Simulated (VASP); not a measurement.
# Hf (Im-3m) in VASP: further runs

The runs below take Hf through single point, with PBE.

All numbers are computed with VASP 6.6.1; they aren't measurements. Logs are shortened: lines on timing, memory, paths and dates and some standing lists are left out, and cuts for length are marked.

### Step 1. The cell of the first run

Symmetry: Im-3m, No. 229, cubic system. The conventional cell has a = 3.387 Å, b = 3.387 Å, c = 3.387 Å, α = 90.00°, β = 90.00°, γ = 90.00°. Within 3.9 Å of Hf (site symmetry m-3m) lie 14 Hf at 2.93 to 3.39 Å.

### Step 2. Single point, PBE

INCAR

```
SYSTEM = Hf
PREC     = Accurate       ! precision mode
ENCUT    = 500            ! plane-wave cutoff, eV
EDIFF    = 1E-6           ! SCF threshold, eV
ISMEAR   = 0              ! smearing method
SIGMA    = 0.1            ! smearing width, eV
LREAL    = .FALSE.        ! projectors in reciprocal space
LASPH    = .TRUE.         ! aspherical terms in the spheres
NELM     = 120            ! most SCF steps
ALGO     = Normal         ! electronic algorithm
ISIF     = 2              ! what is computed and relaxed
LWAVE    = .FALSE.        ! write WAVECAR
LCHARG   = .FALSE.        ! write CHGCAR
GGA      = PE             ! functional
NBANDS   = 11             ! bands
GGA_COMPAT= .FALSE.
```

KPOINTS

```
regular mesh
0
G
  8 8 8
  0 0 0
```

POSCAR

```
Hf
1.0
   -1.6934864582      1.6934864582      1.6934864582
    1.6934864582     -1.6934864582      1.6934864582
    1.6934864582      1.6934864582     -1.6934864582
Hf
1
Direct
    0.0000000000      0.0000000000      0.0000000000
```

Potentials or basis: VASP PAW PBE potentials, release 64 (Hf_pv).

The run is started by

```sh
$ cat potpaw_PBE.64/Hf_pv/POTCAR > POTCAR
$ mpirun -np 1 vasp_std > vasp.out
```

OUTCAR:

```text
SYSTEM = Hf
   PREC = Accurate
   ENCUT = 500
   EDIFF = 1E-6
   ISMEAR = 0
   LREAL = .FALSE.
   LASPH = .TRUE.
   NELM = 120
   ISIF = 2
   GGA = PE

 ion  position               nearest neighbor table
   1  0.000  0.000  0.000-

  LATTYP: Found a body centered cubic cell.
 ALAT       =     3.3869729164

  Lattice vectors:

 A1 = (  -1.6934864582,   1.6934864582,   1.6934864582)
 A2 = (   1.6934864582,  -1.6934864582,   1.6934864582)
 A3 = (   1.6934864582,   1.6934864582,  -1.6934864582)

Analysis of symmetry for initial positions (statically):
=====================================================================
 Subroutine PRICEL returns:
 Original cell was already a primitive cell.

 Routine SETGRP: Setting up the symmetry group for a
 body centered cubic supercell.

 Subroutine GETGRP returns: Found 48 space group operations
 (whereof 48 operations were pure point group operations)
 out of a pool of 48 trial point group operations.

The static configuration has the point symmetry O_h .

Analysis of symmetry for dynamics (positions and initial velocities):
=====================================================================
 Subroutine PRICEL returns:
 Original cell was already a primitive cell.

 Routine SETGRP: Setting up the symmetry group for a
 body centered cubic supercell.

 Subroutine GETGRP returns: Found 48 space group operations
 (whereof 48 operations were pure point group operations)
 out of a pool of 48 trial point group operations.

The dynamic configuration has the point symmetry O_h .

 Subroutine INISYM returns: Found 48 space group operations
 (whereof 48 operations are pure point group operations),
 and found     1 'primitive' translations

----------------------------------------------------------------------------------------

                                     Primitive cell

  volume of cell :      19.4270

  direct lattice vectors                    reciprocal lattice vectors
    -1.693486458  1.693486458  1.693486458     0.000000000  0.295248892  0.295248892
     1.693486458 -1.693486458  1.693486458     0.295248892  0.000000000  0.295248892
     1.693486458  1.693486458 -1.693486458     0.295248892  0.295248892  0.000000000

  length of vectors
     2.933204588  2.933204588  2.933204588     0.417544987  0.417544987  0.417544987

  position of ions in fractional coordinates (direct lattice)
     0.000000000  0.000000000  0.000000000

  ion indices of the primitive-cell ions
   primitive index   ion index
                 1           1

[... 78 lines left out ...]
   ISYM   =      2    0-nonsym 1-usesym 2-fastsym
   POTIM  = 0.5000    time-step for ionic-motion
   TEBEG  =    0.0;   TEEND  =   0.0 temperature during run
   PSTRESS=    0.0 pullay stress
   NELECT =      10.0000    total number of electrons
   NUPDOWN=      -1.0000    fix difference up-down
   EMIN   =  10.00;   EMAX   =-10.00  energy-range for DOS
   EFERMI =   0.00;   METHOD = LEGACY
   ISMEAR =     0;   SIGMA  =   0.10  broadening in eV -4-tet -1-fermi 0-gaus
   EFERMI_NEDOS =   21; number of points for ismear=-14 and -15
   IALGO  =     38    algorithm
   IMIX   =      4    mixing-type and parameters
     AMIX     =   0.40;   BMIX     =  1.00
     AMIX_MAG =   1.60;   BMIX_MAG =  1.00
  volume/ion in A,a.u.               =      19.43       131.10
  Fermi-wavevector in a.u.,A,eV,Ry     =   1.312018  2.479354 23.420947  1.721391
  Thomas-Fermi vector in A             =   2.442439
   LORBIT       =      0    0 simple, 1 ext, 2 COOP (PROOUT), +10 PAW based schemes
   GGA     = PE    functional components
   LHFCALC =     F    Hartree Fock is set to
   AEXX    =    0.0000 exact exchange contribution
   IVDW    =     0    specifies the selected vdW correction
   LEPSILON=     F    determine dielectric tensor
   LRPA    =     F    only Hartree local field effects (RPA)
 non-spin polarized calculation
 Gauss-broadening in eV      SIGMA  =   0.10
  energy-cutoff  :      500.00
  volume of cell :       19.43
 maximum number of plane-waves:       531
 NGX is ok and might be reduce to    24
   NGX = 11   NGY = 11   NGZ = 11

 number of electron      10.0000001 magnetization

 Free energy of the ion-electron system (eV)
  ---------------------------------------------------
  ext. energy  EPLUGINS =         0.00000000
  ---------------------------------------------------
  free energy    TOTEN  =        -9.61664049 eV

  energy without entropy =       -9.60669560  energy(sigma->0) =       -9.61166805

 E-fermi :   5.5706     XC(G=0): -11.9429

 val. band max:        5.5277890338   @ k =  -0.3750   0.3750   0.1250
 cond. band min:       5.5974482957   @ k =   0.2500   0.2500   0.0000
 fundamental gap:      0.0696592619
 Fermi energy:         5.5706049546

 k-point     1 :       0.0000    0.0000    0.0000
  band No.  band energies     occupation
      1     -23.7169      2.00000
      2     -23.7169      2.00000
      3     -23.7169      2.00000
      4      -1.8955      2.00000
      5       7.1943      0.00000
      6       7.1943      0.00000
      7       7.1943      0.00000
      8      10.4006      0.00000
      9      10.4006      0.00000
     10      19.3328      0.00000
     11      19.5523      0.00000
[... 309 lines left out ...]
 k-point    24 :      -0.3750    0.3750    0.2500
  band No.  band energies     occupation
      1     -24.6819      2.00000
      2     -24.3084      2.00000
      3     -24.1954      2.00000
      4       3.2132      2.00000
      5       4.1186      2.00000
      6       7.5644      0.00000
      7       8.1675      0.00000
      8      11.5730      0.00000
      9      11.9211      0.00000
     10      19.2853      0.00000
     11      19.6819      0.00000

 [... further k-points ...]

------------------------ aborting loop because EDIFF is reached ----------------------------------------

  FORCE on cell =-STRESS in cart. coord.  units (eV):
  Direction    XX          YY          ZZ          XY          YZ          ZX
  --------------------------------------------------------------------------------------
  -------------------------------------------------------------------------------------
  Total        2.1412353      2.1412353      2.1412353     -0.0000000     -0.0000000      0.0000000
  in kB      176.5915018    176.5915018    176.5915018     -0.0000000     -0.0000000      0.0000000
  external PRESSURE =     176.5915018 kB  Pullay stress =       0.0000000 kB

 VOLUME and BASIS-vectors are now :
 -----------------------------------------------------------------------------
  energy-cutoff  :      500.00
  volume of cell :       19.43
      direct lattice vectors                 reciprocal lattice vectors
    -1.693486458  1.693486458  1.693486458     0.000000000  0.295248892  0.295248892
     1.693486458 -1.693486458  1.693486458     0.295248892  0.000000000  0.295248892
     1.693486458  1.693486458 -1.693486458     0.295248892  0.295248892  0.000000000

 POSITION                                       TOTAL-FORCE (eV/Angst)
 -----------------------------------------------------------------------------------
      0.00000      0.00000      0.00000         0.000000     -0.000000     -0.000000
 -----------------------------------------------------------------------------------
    total drift:                                0.000000      0.000000     -0.000000

  FREE ENERGIE OF THE ION-ELECTRON SYSTEM (eV)
  ---------------------------------------------------
  free  energy   TOTEN  =        -9.6166404941 eV

  energy  without entropy=       -9.6066956001  energy(sigma->0) =       -9.61166805
```

It took 3.7 s on 1 thread of Intel Xeon 6975P-C, shared host; peak memory 0.14 GiB.

Results:

```
Free energy            : -9.6166 eV
Pressure               : 17.7 GPa
Band gap on the k mesh : zero (band 5 reaches 7.19 eV, above the bottom of band 6 at 4.68 eV)
```

Levels at points of the mesh, in eV from the Fermi level:
```tsv
k point	band 1	band 2	band 3	band 4	band 5	band 6	band 7	band 8	band 9	band 10
(0.00, 0.00, 0.00)	-29.29	-29.29	-29.29	-7.47	1.62	1.62	1.62	4.83	4.83	13.76
(0.50, 0.00, 0.00)	-30.58	-29.70	-29.30	-3.84	-0.77	1.71	4.76	5.91	8.94	11.16
(0.50, 0.50, 0.50)	-30.18	-30.18	-30.18	-3.24	-3.24	7.90	7.90	7.90	8.47	8.47
```

Caveat: spin-orbit coupling is left out, which moves the levels of the heavy elements.

### Step 3. Single point, PBE

This run uses another cell than the first one, of 22.28 Å³/atom, 1.147 times its volume.

INCAR

```
  PREC = Accurate
  ENCUT = 500
  EDIFF = 1E-6
  ISMEAR = 0
  SIGMA = 0.1
  LREAL = F
  LASPH = T
  NELM = 120
  ALGO = Normal
  ISIF = 2
  LWAVE = F
  LCHARG = T
  GGA = PE
  LELF = T
  LVHAR = T
  NBANDS = 11
  GGA_COMPAT = F
```

KPOINTS

```
regular mesh
0
Gamma
  8 8 8
```

POSCAR

```
Hf
1.0
   -1.7727430667      1.7727430667      1.7727430667
    1.7727430667     -1.7727430667      1.7727430667
    1.7727430667      1.7727430667     -1.7727430667
Hf
1
Direct
    0.0000000000      0.0000000000      0.0000000000
```

Potentials or basis: VASP PAW PBE potentials, release 64 (Hf_pv).

The run is started by

```sh
$ cat potpaw_PBE.64/Hf_pv/POTCAR > POTCAR
$ mpirun -np 1 vasp_std > vasp.out
```

Run time: 5.5 s. Hardware: 1 thread of Intel Xeon 6975P-C, shared host; peak memory 0.14 GiB.

The run converged. Its results:

| Property | Result |
| --- | --- |
| Free energy | -9.7555 eV |
| Pressure | -0.4 GPa |
| Band gap on the k mesh | zero (band 5 reaches 6.13 eV, above the bottom of band 6 at 3.86 eV) |

Levels at points of the mesh, in eV from the Fermi level:
```
           k point  band 3  band 4  band 5  band 6  band 7  band 8
(0.00, 0.00, 0.00)  -29.80   -7.02    1.55    1.55    1.55    4.35
(0.50, 0.00, 0.00)  -29.80   -3.36   -0.48    1.10    4.18    5.18
(0.50, 0.50, 0.50)  -30.38   -2.56   -2.56    6.83    6.83    6.83
```

Caveat: spin-orbit coupling is left out, which moves the levels of the heavy elements.
